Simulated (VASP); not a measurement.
# Be (Fm-3m) in VASP: further runs, part 2 of 2

VASP 6.6.1.

## (5) Single point, PBEsol

INCAR

```
  ALGO = Normal
  EDIFF = 1E-6
  ENCUT = 600
  GGA = PS
  GGA_COMPAT = False
  ISIF = 2
  ISMEAR = 0
  LASPH = True
  LCHARG = False
  LREAL = False
  LWAVE = False
  NBANDS = 7
  NELM = 120
  PREC = Accurate
  SIGMA = 0.02
```

KPOINTS

```
k-points
0
Gamma
  14 14 14
```

POSCAR

```
Be
1.0
    0.0000000000      1.5730955712      1.5730955712
    1.5730955712      0.0000000000      1.5730955712
    1.5730955712      1.5730955712      0.0000000000
Be
1
Direct
    0.0000000000      0.0000000000      0.0000000000
```

Potentials or basis: VASP PAW PBE potentials, release 64 (Be).

The run is started by

```console
$ cat potpaw_PBE.64/Be/POTCAR > POTCAR
$ mpirun -np 1 vasp_std > vasp.out
```

OUTCAR:

```text
EDIFF = 1E-6
   ENCUT = 600
   GGA = PS
   ISIF = 2
   ISMEAR = 0
   LASPH = True
   LREAL = False
   NELM = 120
   PREC = Accurate

 ion  position               nearest neighbor table
   1  0.000  0.000  0.000-

  LATTYP: Found a face centered cubic cell.
 ALAT       =     3.1461911424

  Lattice vectors:

 A1 = (   0.0000000000,   1.5730955712,   1.5730955712)
 A2 = (   1.5730955712,   0.0000000000,   1.5730955712)
 A3 = (   1.5730955712,   1.5730955712,   0.0000000000)

Analysis of symmetry for initial positions (statically):
=====================================================================
 Subroutine PRICEL returns:
 Original cell was already a primitive cell.

 Routine SETGRP: Setting up the symmetry group for a
 face centered cubic supercell.

 Subroutine GETGRP returns: Found 48 space group operations
 (whereof 48 operations were pure point group operations)
 out of a pool of 48 trial point group operations.

The static configuration has the point symmetry O_h .

Analysis of symmetry for dynamics (positions and initial velocities):
=====================================================================
 Subroutine PRICEL returns:
 Original cell was already a primitive cell.

 Routine SETGRP: Setting up the symmetry group for a
 face centered cubic supercell.

 Subroutine GETGRP returns: Found 48 space group operations
 (whereof 48 operations were pure point group operations)
 out of a pool of 48 trial point group operations.

The dynamic configuration has the point symmetry O_h .

 Subroutine INISYM returns: Found 48 space group operations
 (whereof 48 operations are pure point group operations),
 and found     1 'primitive' translations

----------------------------------------------------------------------------------------

                                     Primitive cell

  volume of cell :       7.7857

  direct lattice vectors                    reciprocal lattice vectors
     0.000000000  1.573095571  1.573095571    -0.317844643  0.317844643  0.317844643
     1.573095571  0.000000000  1.573095571     0.317844643 -0.317844643  0.317844643
     1.573095571  1.573095571  0.000000000     0.317844643  0.317844643 -0.317844643

  length of vectors
     2.224693092  2.224693092  2.224693092     0.550523070  0.550523070  0.550523070

  position of ions in fractional coordinates (direct lattice)
     0.000000000  0.000000000  0.000000000

  ion indices of the primitive-cell ions
   primitive index   ion index
                 1           1

----------------------------------------------------------------------------------------

 KPOINTS: k-points

Automatic generation of k-mesh.
 Grid dimensions read from file:
 generate k-points for:   14   14   14

 Generating k-lattice:

  Cartesian coordinates                     Fractional coordinates (reciprocal lattice)
    -0.022703189  0.022703189  0.022703189     0.071428571  0.000000000  0.000000000
     0.022703189 -0.022703189  0.022703189     0.000000000  0.071428571  0.000000000
     0.022703189  0.022703189 -0.022703189     0.000000000  0.000000000  0.071428571

  Length of vectors
     0.039323076  0.039323076  0.039323076

  Shift w.r.t. Gamma in fractional coordinates (k-lattice)
     0.000000000  0.000000000  0.000000000

 Subroutine IBZKPT returns following result:
 ===========================================

 Found    104 irreducible k-points:

 Following reciprocal coordinates:
            Coordinates               Weight
  0.000000  0.000000  0.000000      1.000000
  0.071429  0.000000  0.000000      8.000000
  0.142857  0.000000  0.000000      8.000000
  0.214286  0.000000  0.000000      8.000000
  0.285714  0.000000  0.000000      8.000000
  0.357143  0.000000  0.000000      8.000000
[... 16 lines left out ...]
  0.214286  0.142857  0.000000     24.000000
  0.285714  0.142857  0.000000     24.000000
 [... further k-points ...]
   k-points           NKPTS =    104   k-points in BZ     NKDIM =    104   number of bands    NBANDS=      7
   number of dos      NEDOS =    301   number of ions     NIONS =      1
   total plane-waves  NPLWV =   5832
   dimension x,y,z NGX =    18 NGY =   18 NGZ =   18
   dimension x,y,z NGXF=    36 NGYF=   36 NGZF=   36
   ions per type =               1
   NGX,Y,Z   is equivalent  to a cutoff of  13.45, 13.45, 13.45 a.u.
   NGXF,Y,Z  is equivalent  to a cutoff of  26.90, 26.90, 26.90 a.u.
 SYSTEM =  unknown system
   PREC   = accura    normal or accurate (medium, high low for compatibility)
   ISTART =      0    job   : 0-new  1-cont  2-samecut
   ICHARG =      2    charge: 1-file 2-atom 10-const
   ISPIN  =      1    spin polarized calculation?
   LNONCOLLINEAR =      F non collinear calculations
   LSORBIT =      F    spin-orbit coupling
   LASPH  =      T    aspherical Exc in radial PAW
   ENCUT  =  600.0 eV  44.10 Ry    6.64 a.u.   4.44  4.44  4.44*2*pi/ulx,y,z
   NELM   =    120;   NELMIN=  2; NELMDL= -5     # of ELM steps
   EDIFF  = 0.1E-05   stopping-criterion for ELM
   LREAL  =      F    real-space projection
   EDIFFG = 0.1E-04   stopping-criterion for IOM
   NSW    =      0    number of steps for IOM
   IBRION =     -1    ionic relax: 0-MD 1-quasi-New 2-CG
   NFREE  =      0    steps in history (QN), initial steepest desc. (CG)
   ISIF   =      2    stress and relaxation
   ISYM   =      2    0-nonsym 1-usesym 2-fastsym
   POTIM  = 0.5000    time-step for ionic-motion
   TEBEG  =    0.0;   TEEND  =   0.0 temperature during run
   PSTRESS=    0.0 pullay stress
   NELECT =       2.0000    total number of electrons
   NUPDOWN=      -1.0000    fix difference up-down
   EMIN   =  10.00;   EMAX   =-10.00  energy-range for DOS
   EFERMI =   0.00;   METHOD = LEGACY
   ISMEAR =     0;   SIGMA  =   0.02  broadening in eV -4-tet -1-fermi 0-gaus
   EFERMI_NEDOS =   21; number of points for ismear=-14 and -15
   IALGO  =     38    algorithm
   IMIX   =      4    mixing-type and parameters
     AMIX     =   0.40;   BMIX     =  1.00
     AMIX_MAG =   1.60;   BMIX_MAG =  1.00
  volume/ion in A,a.u.               =       7.79        52.54
  Fermi-wavevector in a.u.,A,eV,Ry     =   1.040686  1.966611 14.735482  1.083027
  Thomas-Fermi vector in A             =   2.175273
   LORBIT       =      0    0 simple, 1 ext, 2 COOP (PROOUT), +10 PAW based schemes
   GGA     = PS    functional components
   LHFCALC =     F    Hartree Fock is set to
   AEXX    =    0.0000 exact exchange contribution
   IVDW    =     0    specifies the selected vdW correction
   LEPSILON=     F    determine dielectric tensor
   LRPA    =     F    only Hartree local field effects (RPA)
 non-spin polarized calculation
 Gauss-broadening in eV      SIGMA  =   0.02
  energy-cutoff  :      600.00
  volume of cell :        7.79
 maximum number of plane-waves:       271
 NGX is ok and might be reduce to    18
   NGX =  9   NGY =  9   NGZ =  9

 number of electron       2.0000000 magnetization

 Free energy of the ion-electron system (eV)
  ---------------------------------------------------
  ext. energy  EPLUGINS =         0.00000000
  ---------------------------------------------------
  free energy    TOTEN  =        -3.91478943 eV

  energy without entropy =       -3.91478942  energy(sigma->0) =       -3.91478942

 E-fermi :   7.5560     XC(G=0): -10.6624

 val. band max:        7.4825896840   @ k =  -0.2857   0.4286   0.2143
 cond. band min:       7.6276052194   @ k =  -0.2857   0.5000   0.2143
 fundamental gap:      0.1450155354
 Fermi energy:         7.5559935253

 k-point     1 :       0.0000    0.0000    0.0000
  band No.  band energies     occupation
      1      -4.2897      2.00000
      2      27.2614      0.00000
      3      27.2614      0.00000
      4      27.2614      0.00000
      5      36.9727      0.00000
      6      36.9727      0.00000
      7      36.9727      0.00000

 k-point     2 :       0.0714    0.0000    0.0000
  band No.  band energies     occupation
      1      -4.1203      2.00000
      2      25.9100      0.00000
      3      26.9752      0.00000
      4      26.9752      0.00000
      5      35.5189      0.00000
      6      37.5239      0.00000
      7      37.5239      0.00000
[... 201 lines left out ...]
 k-point    23 :       0.2143    0.1429    0.0000
  band No.  band energies     occupation
      1      -2.7581      2.00000
      2      21.3953      0.00000
      3      22.7998      0.00000
      4      26.7272      0.00000
      5      30.3242      0.00000
      6      33.6581      0.00000
      7      43.2246      0.00000

 k-point    24 :       0.2857    0.1429    0.0000
  band No.  band energies     occupation
      1      -1.7953      2.00000
      2      17.8206      0.00000
      3      22.0651      0.00000
      4      25.7264      0.00000
      5      30.3885      0.00000
      6      33.5746      0.00000
      7      42.7028      0.00000

 [... further k-points ...]
[... 5 lines left out ...]
  --------------------------------------------------------------------------------------
  -------------------------------------------------------------------------------------
  Total        0.0180791      0.0180791      0.0180791      0.0000000      0.0000000      0.0000000
  in kB        3.7204250      3.7204250      3.7204250      0.0000000      0.0000000      0.0000000
  external PRESSURE =       3.7204250 kB  Pullay stress =       0.0000000 kB

 VOLUME and BASIS-vectors are now :
 -----------------------------------------------------------------------------
  energy-cutoff  :      600.00
  volume of cell :        7.79
      direct lattice vectors                 reciprocal lattice vectors
     0.000000000  1.573095571  1.573095571    -0.317844643  0.317844643  0.317844643
     1.573095571  0.000000000  1.573095571     0.317844643 -0.317844643  0.317844643
     1.573095571  1.573095571  0.000000000     0.317844643  0.317844643 -0.317844643

 POSITION                                       TOTAL-FORCE (eV/Angst)
 -----------------------------------------------------------------------------------
      0.00000      0.00000      0.00000         0.000000     -0.000000      0.000000
 -----------------------------------------------------------------------------------
    total drift:                                0.000000      0.000000      0.000000

  FREE ENERGIE OF THE ION-ELECTRON SYSTEM (eV)
  ---------------------------------------------------
  free  energy   TOTEN  =        -3.9147894251 eV

  energy  without entropy=       -3.9147894248  energy(sigma->0) =       -3.91478942
```

Run time: 5 s. Hardware: 1 thread of Intel Xeon 8481C, shared host; peak memory 0.11 GiB.

What came out:

| Item | Value |
| --- | --- |
| Free energy | -3.9148 eV |
| Pressure | 0.4 GPa |
| Band gap on the k mesh | zero (bands 1 and 2 overlap by 0.30 eV) |

Caveat: the PAW data sets were made with another functional, which shifts forces and pressure a little.

## (6) Summary

```csv
task,cell,k mesh,gap on the mesh (eV),pressure (GPa),relaxed volume (Å³/atom)
single point,"a = 2.225 Å, angles 60.0°, 1 atom",20 × 20 × 20,none,0.4,-
relaxation of cell and atoms,"relaxed from a = 2.227 Å, angles 60.0°, 1 atom",20 × 20 × 20,none,0.0,7.81
relaxation of cell and atoms,"relaxed from a = 2.223 Å, angles 60.0°, 1 atom",14 × 14 × 14,none,0.1,7.80
single point,"a = 2.225 Å, angles 60.0°, 1 atom",14 × 14 × 14,none,0.4,-
```

Alike in all rows: level PBEsol; potentials or basis VASP PAW PBE potentials, release 64 (Be); no spin polarisation; cutoff (eV) 600; smearing gaussian 0.02 eV.

Caveats: the PAW data sets were made with another functional, which shifts forces and pressure a little.

Absolute energies hang on the potentials; compare differences alone.

The gap in the log of VASP goes by the Fermi energy; the results here count the filled bands.